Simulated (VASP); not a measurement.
# GdLuN2 (P4/mmm) in VASP: single point with PBE

Aim: the single point of GdLuN2 with PBE.

Everything below comes from runs of VASP 6.6.1. Logs are shortened: lines on timing, memory, paths and dates and some standing lists are left out, and cuts for length are marked.

## Step 1: The cell of the first run

It takes space group P4/mmm (No. 123, tetragonal). The conventional cell has a = 3.450 Å, b = 3.450 Å, c = 4.878 Å, α = 90.00°, β = 90.00°, γ = 90.00°. Lu (site symmetry 4/mmm) has 6 N at 2.44 Å within 3.2 Å. Within 3.2 Å of Gd (site symmetry 4/mmm) lie 6 N at 2.44 Å. N (site symmetry 4/mmm) has 2 Lu at 2.44 Å and 4 Gd at 2.44 Å within 3.2 Å. N (site symmetry 4/mmm) has 2 Gd at 2.44 Å and 4 Lu at 2.44 Å within 3.2 Å.

The cell was generated, and may not be a known phase.

## Step 2: Single point, PBE, collinear spin, ferromagnetic start

Input file INCAR:

```
SYSTEM = GdLuN2
PREC = Accurate
ENCUT = 800
EDIFF = 1E-6
ISMEAR = 0
SIGMA = 0.1
LREAL = .False.
LASPH = .True.
NELM = 300
ALGO = All
ISIF = 2
LWAVE = .False.
LCHARG = .False.
ISPIN = 2
MAGMOM = 0 7.51 0 0
LORBIT = 11
LMAXMIX = 6
GGA = PE
NBANDS = 38
GGA_COMPAT = .False.
ISEARCH = 1
KPAR = 4
```

Input file KPOINTS:

```
Automatic mesh
0
Gamma
  6 6 4
  0 0 0
```

Input file POSCAR:

```
GdLuN2
1.0
    3.4496297000      0.0000000000      0.0000000000
    0.0000000000      3.4496297000      0.0000000000
    0.0000000000      0.0000000000      4.8780486000
Lu Gd N
1 1 2
Direct
    0.0000000000      0.0000000000      0.0000000000
    0.5000000000      0.5000000000      0.5000000000
    0.0000000000      0.0000000000      0.5000000000
    0.5000000000      0.5000000000      0.0000000000
```

Potentials or basis: VASP PAW PBE potentials, release 64 (Lu, Gd, N).

Run with:

```bash
> cat potpaw_PBE.64/Lu/POTCAR potpaw_PBE.64/Gd/POTCAR potpaw_PBE.64/N/POTCAR > POTCAR
> mpirun -np 4 vasp_std > vasp.out
```

OUTCAR:

```text
SYSTEM = GdLuN2
   PREC = Accurate
   ENCUT = 800
   EDIFF = 1E-6
   ISMEAR = 0
   LREAL = .False.
   LASPH = .True.
   NELM = 300
   ISIF = 2
   ISPIN = 2
   LORBIT = 11
   GGA = PE

 ion  position               nearest neighbor table
   1  0.000  0.000  0.000-   3 2.44   3 2.44   4 2.44   4 2.44   4 2.44   4 2.44   2 3.45   2 3.45
                             2 3.45   2 3.45   2 3.45   2 3.45   2 3.45   2 3.45
   2  0.500  0.500  0.500-   4 2.44   4 2.44   3 2.44   3 2.44   3 2.44   3 2.44   1 3.45   1 3.45
                             1 3.45   1 3.45   1 3.45   1 3.45   1 3.45   1 3.45
   3  0.000  0.000  0.500-   1 2.44   1 2.44   2 2.44   2 2.44   2 2.44   2 2.44
   4  0.500  0.500  0.000-   2 2.44   2 2.44   1 2.44   1 2.44   1 2.44   1 2.44

  LATTYP: Found a simple tetragonal cell.
 ALAT       =     3.4496297000
 C/A-ratio  =     1.4140789082

  Lattice vectors:

 A1 = (   3.4496297000,   0.0000000000,   0.0000000000)
 A2 = (   0.0000000000,   3.4496297000,   0.0000000000)
 A3 = (   0.0000000000,   0.0000000000,   4.8780486000)

Analysis of symmetry for initial positions (statically):
=====================================================================
 Subroutine PRICEL returns:
 Original cell was already a primitive cell.

 Routine SETGRP: Setting up the symmetry group for a
 simple tetragonal supercell.

 Subroutine GETGRP returns: Found 16 space group operations
 (whereof 16 operations were pure point group operations)
 out of a pool of 16 trial point group operations.

The static configuration has the point symmetry D_4h.

Analysis of symmetry for dynamics (positions and initial velocities):
=====================================================================
 Subroutine PRICEL returns:
 Original cell was already a primitive cell.

 Routine SETGRP: Setting up the symmetry group for a
 simple tetragonal supercell.

 Subroutine GETGRP returns: Found 16 space group operations
 (whereof 16 operations were pure point group operations)
 out of a pool of 16 trial point group operations.

The dynamic configuration has the point symmetry D_4h.

Analysis of structural, dynamic, and magnetic symmetry:
=====================================================================
 Subroutine PRICEL returns:
 Original cell was already a primitive cell.

 Routine SETGRP: Setting up the symmetry group for a
 simple tetragonal supercell.

 Subroutine GETGRP returns: Found 16 space group operations
 (whereof 16 operations were pure point group operations)
 out of a pool of 16 trial point group operations.

The overall configuration has the point symmetry D_4h.

 Subroutine INISYM returns: Found 16 space group operations
 (whereof 16 operations are pure point group operations),
 and found     1 'primitive' translations

----------------------------------------------------------------------------------------

                                     Primitive cell

  volume of cell :      58.0485

  direct lattice vectors                    reciprocal lattice vectors
     3.449629700  0.000000000  0.000000000     0.289886187  0.000000000  0.000000000
     0.000000000  3.449629700  0.000000000     0.000000000  0.289886187  0.000000000
     0.000000000  0.000000000  4.878048600     0.000000000  0.000000000  0.205000008

  length of vectors
     3.449629700  3.449629700  4.878048600     0.289886187  0.289886187  0.205000008

  position of ions in fractional coordinates (direct lattice)
     0.000000000  0.000000000  0.000000000
     0.500000000  0.500000000  0.500000000
     0.000000000  0.000000000  0.500000000
     0.500000000  0.500000000  0.000000000

  ion indices of the primitive-cell ions
   primitive index   ion index
                 1           1
                 2           2
                 3           3
                 4           4

----------------------------------------------------------------------------------------

 KPOINTS: Automatic mesh

Automatic generation of k-mesh.
 Grid dimensions read from file:
 generate k-points for:    6    6    4

 Generating k-lattice:

  Cartesian coordinates                     Fractional coordinates (reciprocal lattice)
     0.048314364  0.000000000  0.000000000     0.166666667  0.000000000  0.000000000
     0.000000000  0.048314364  0.000000000     0.000000000  0.166666667  0.000000000
     0.000000000  0.000000000  0.051250002     0.000000000  0.000000000  0.250000000

  Length of vectors
     0.048314364  0.048314364  0.051250002

  Shift w.r.t. Gamma in fractional coordinates (k-lattice)
     0.000000000  0.000000000  0.000000000

 Subroutine IBZKPT returns following result:
 ===========================================

 Found     30 irreducible k-points:

 Following reciprocal coordinates:
            Coordinates               Weight
  0.000000  0.000000  0.000000      1.000000
  0.166667  0.000000  0.000000      4.000000
  0.333333  0.000000  0.000000      4.000000
  0.500000  0.000000  0.000000      2.000000
  0.166667  0.166667  0.000000      4.000000
  0.333333  0.166667  0.000000      8.000000
[... 16 lines left out ...]
  0.333333  0.000000  0.500000      4.000000
  0.500000  0.000000  0.500000      2.000000
 [... further k-points ...]
   k-points           NKPTS =     30   k-points in BZ     NKDIM =     30   number of bands    NBANDS=     38
   number of dos      NEDOS =    301   number of ions     NIONS =      4
   total plane-waves  NPLWV =  49152
   dimension x,y,z NGX =    32 NGY =   32 NGZ =   48
   dimension x,y,z NGXF=    64 NGYF=   64 NGZF=   96
   ions per type =               1   1   2
   NGX,Y,Z   is equivalent  to a cutoff of  15.42, 15.42, 16.36 a.u.
   NGXF,Y,Z  is equivalent  to a cutoff of  30.84, 30.84, 32.72 a.u.
 SYSTEM =  GdLuN2
   PREC   = accura    normal or accurate (medium, high low for compatibility)
   ISTART =      0    job   : 0-new  1-cont  2-samecut
   ICHARG =      2    charge: 1-file 2-atom 10-const
   ISPIN  =      2    spin polarized calculation?
   LNONCOLLINEAR =      F non collinear calculations
   LSORBIT =      F    spin-orbit coupling
   LASPH  =      T    aspherical Exc in radial PAW
   ENCUT  =  800.0 eV  58.80 Ry    7.67 a.u.   7.96  7.96 11.25*2*pi/ulx,y,z
   NELM   =    300;   NELMIN=  2; NELMDL= -5     # of ELM steps
   EDIFF  = 0.1E-05   stopping-criterion for ELM
   LREAL  =      F    real-space projection
   EDIFFG = 0.1E-04   stopping-criterion for IOM
   NSW    =      0    number of steps for IOM
   IBRION =     -1    ionic relax: 0-MD 1-quasi-New 2-CG
   NFREE  =      0    steps in history (QN), initial steepest desc. (CG)
   ISIF   =      2    stress and relaxation
   ISYM   =      2    0-nonsym 1-usesym 2-fastsym
   POTIM  = 0.5000    time-step for ionic-motion
   TEBEG  =    0.0;   TEEND  =   0.0 temperature during run
   PSTRESS=    0.0 pullay stress
   NELECT =      53.0000    total number of electrons
   NUPDOWN=      -1.0000    fix difference up-down
   EMIN   =  10.00;   EMAX   =-10.00  energy-range for DOS
   EFERMI =   0.00;   METHOD = LEGACY
   ISMEAR =     0;   SIGMA  =   0.10  broadening in eV -4-tet -1-fermi 0-gaus
   EFERMI_NEDOS =   21; number of points for ismear=-14 and -15
   IALGO  =     58    algorithm
   IMIX   =      4    mixing-type and parameters
     AMIX     =   0.40;   BMIX     =  1.00
     AMIX_MAG =   1.60;   BMIX_MAG =  1.00
  volume/ion in A,a.u.               =      14.51        97.93
  Fermi-wavevector in a.u.,A,eV,Ry     =   1.588192  3.001248 34.318722  2.522355
  Thomas-Fermi vector in A             =   2.687234
   LORBIT       =     11    0 simple, 1 ext, 2 COOP (PROOUT), +10 PAW based schemes
   GGA     = PE    functional components
   LHFCALC =     F    Hartree Fock is set to
   AEXX    =    0.0000 exact exchange contribution
   IVDW    =     0    specifies the selected vdW correction
   LEPSILON=     F    determine dielectric tensor
   LRPA    =     F    only Hartree local field effects (RPA)
 spin polarized calculation
 Gauss-broadening in eV      SIGMA  =   0.10
  energy-cutoff  :      800.00
  volume of cell :       58.05
 maximum number of plane-waves:      3048
 NGX is ok and might be reduce to    32

 number of electron      53.0000002 magnetization       6.9945203

 Free energy of the ion-electron system (eV)
  ---------------------------------------------------
  ext. energy  EPLUGINS =         0.00000000
  ---------------------------------------------------
  free energy    TOTEN  =       -39.51046680 eV

  energy without entropy =      -39.50906218  energy(sigma->0) =      -39.50976449

 E-fermi :   3.7506     XC(G=0): -11.9946

 val. band max:        3.7125253261   @ k =   0.0000   0.0000   0.2500
 cond. band min:       3.7697158308   @ k =   0.0000   0.0000   0.2500
 fundamental gap:      0.0571905047
 Fermi energy:         3.7505686200

 spin component 1

 k-point     1 :       0.0000    0.0000    0.0000
  band No.  band energies     occupation
      1     -51.1725      1.00000
      2     -39.6677      1.00000
      3     -21.9693      1.00000
      4     -21.7792      1.00000
      5     -21.7792      1.00000
      6     -17.2026      1.00000
[... 973 lines left out ...]
     37      10.1340      0.00000
     38      10.5289      0.00000

 [... further k-points ...]

 spin component 2

 k-point     1 :       0.0000    0.0000    0.0000
  band No.  band energies     occupation
      1     -51.1623      1.00000
      2     -36.5768      1.00000
      3     -21.9418      1.00000
      4     -21.7634      1.00000
      5     -21.7634      1.00000
      6     -15.1210      1.00000
[... 973 lines left out ...]
     37      11.0660      0.00000
     38      11.1193      0.00000

 [... further k-points ...]

------------------------ aborting loop because EDIFF is reached ----------------------------------------

  FORCE on cell =-STRESS in cart. coord.  units (eV):
  Direction    XX          YY          ZZ          XY          YZ          ZX
  --------------------------------------------------------------------------------------
  -------------------------------------------------------------------------------------
  Total        0.1932901      0.1932901      0.1640310      0.0000000     -0.0000000     -0.0000000
  in kB        5.3349352      5.3349352      4.5273651      0.0000000     -0.0000000     -0.0000000
  external PRESSURE =       5.0657452 kB  Pullay stress =       0.0000000 kB

 VOLUME and BASIS-vectors are now :
 -----------------------------------------------------------------------------
  energy-cutoff  :      800.00
  volume of cell :       58.05
      direct lattice vectors                 reciprocal lattice vectors
     3.449629700  0.000000000  0.000000000     0.289886187  0.000000000  0.000000000
     0.000000000  3.449629700  0.000000000     0.000000000  0.289886187  0.000000000
     0.000000000  0.000000000  4.878048600     0.000000000  0.000000000  0.205000008

 POSITION                                       TOTAL-FORCE (eV/Angst)
 -----------------------------------------------------------------------------------
      0.00000      0.00000      0.00000         0.000000      0.000000      0.000000
      1.72481      1.72481      2.43902         0.000000      0.000000      0.000000
      0.00000      0.00000      2.43902         0.000000      0.000000      0.000000
      1.72481      1.72481      0.00000         0.000000      0.000000      0.000000
 -----------------------------------------------------------------------------------
    total drift:                                0.000000      0.000000      0.000000

  FREE ENERGIE OF THE ION-ELECTRON SYSTEM (eV)
  ---------------------------------------------------
  free  energy   TOTEN  =       -39.5104668037 eV

  energy  without entropy=      -39.5090626280  energy(sigma->0) =      -39.50976472

 total charge

# of ion       s       p       d       f       tot
--------------------------------------------------
    1        2.222   6.123   0.872  14.041  23.258
    2        2.038   5.678   0.562   7.004  15.282
    3        1.244   2.381   0.000   0.000   3.625
    4        1.238   2.375   0.000   0.000   3.613
--------------------------------------------------
tot          6.742  16.557   1.433  21.045  45.777

 magnetization (x)

# of ion       s       p       d       f       tot
--------------------------------------------------
    1       -0.000   0.001   0.033   0.000   0.033
    2       -0.005  -0.079   0.070   6.791   6.777
    3       -0.005  -0.059   0.000   0.000  -0.064
    4       -0.002  -0.024   0.000   0.000  -0.027
--------------------------------------------------
tot         -0.013  -0.161   0.102   6.791   6.719
```

Wall time 3 min (4 MPI ranks of Intel Xeon 6975P-C (Granite Rapids), shared host); peak memory 0.62 GiB.

What came out:

```
Free energy                                           : -39.5105 eV
Pressure                                              : 0.5 GPa
Band gap on the k mesh                                : zero (filled and empty bands overlap)
Net moment                                            : 6.99 μB per cell
Site moments                                          : Lu +0.03; Gd +6.78; N -0.06, -0.03 μB
Valence electrons inside the program's atomic spheres : Lu 23.26; Gd 15.28; N 3.62, 3.61
```

Levels at points of the mesh, in eV from the Fermi level:
Spin up:
| k point | band 26 | band 27 | band 28 | band 29 | band 30 | band 31 | band 32 | band 33 | band 34 | band 35 |
| --- | --- | --- | --- | --- | --- | --- | --- | --- | --- | --- |
| (0.00, 0.00, 0.00) | -0.49 | -0.49 | -0.31 | 0.17 | 0.24 | 0.24 | 2.83 | 2.83 | 2.84 | 3.11 |
| (0.50, 0.00, 0.00) | -2.73 | -2.42 | -2.13 | -2.10 | -1.34 | 4.21 | 4.38 | 5.05 | 5.23 | 5.43 |
| (0.50, 0.50, 0.00) | -1.98 | -0.62 | -0.30 | -0.30 | -0.30 | -0.30 | -0.16 | 6.74 | 6.97 | 6.98 |
| (0.00, 0.00, 0.50) | -2.42 | -0.81 | -0.81 | -0.21 | -0.21 | 0.73 | 1.21 | 4.59 | 5.28 | 5.80 |
| (0.50, 0.00, 0.50) | -2.90 | -2.76 | -2.73 | -2.61 | -2.58 | 5.46 | 5.51 | 6.31 | 6.31 | 6.38 |
| (0.50, 0.50, 0.50) | -2.40 | -2.34 | -2.10 | -1.41 | -1.41 | 3.72 | 3.72 | 3.97 | 3.97 | 7.42 |
Spin down:
```tsv
k point	band 20	band 21	band 22	band 23	band 24	band 25	band 26	band 27
(0.00, 0.00, 0.00)	-0.81	-0.51	-0.49	-0.49	0.08	2.17	2.41	2.56
(0.50, 0.00, 0.00)	-2.38	-2.33	-2.02	-1.40	1.95	2.20	2.22	2.46
(0.50, 0.50, 0.00)	-1.09	-0.59	-0.59	-0.50	0.08	0.08	2.33	2.33
(0.00, 0.00, 0.50)	-1.00	-1.00	-0.78	-0.78	0.95	1.46	2.35	2.35
(0.50, 0.00, 0.50)	-2.63	-2.62	-2.60	-2.59	2.16	2.21	2.33	2.33
(0.50, 0.50, 0.50)	-2.30	-2.22	-1.23	-1.23	1.97	1.97	2.34	2.34
```

Caveat: spin-orbit coupling is left out, which moves the levels of the heavy elements; a cell with one magnetic atom can't hold antiferromagnetic order, which such compounds often take; semilocal functionals describe open f shells poorly, which spoils levels, moments and volumes. With open d or f shells a metallic result of PBE can be an artefact of self-interaction; +U or a hybrid may open a gap.

The gap in the log of VASP goes by the Fermi energy; the results here count the filled bands.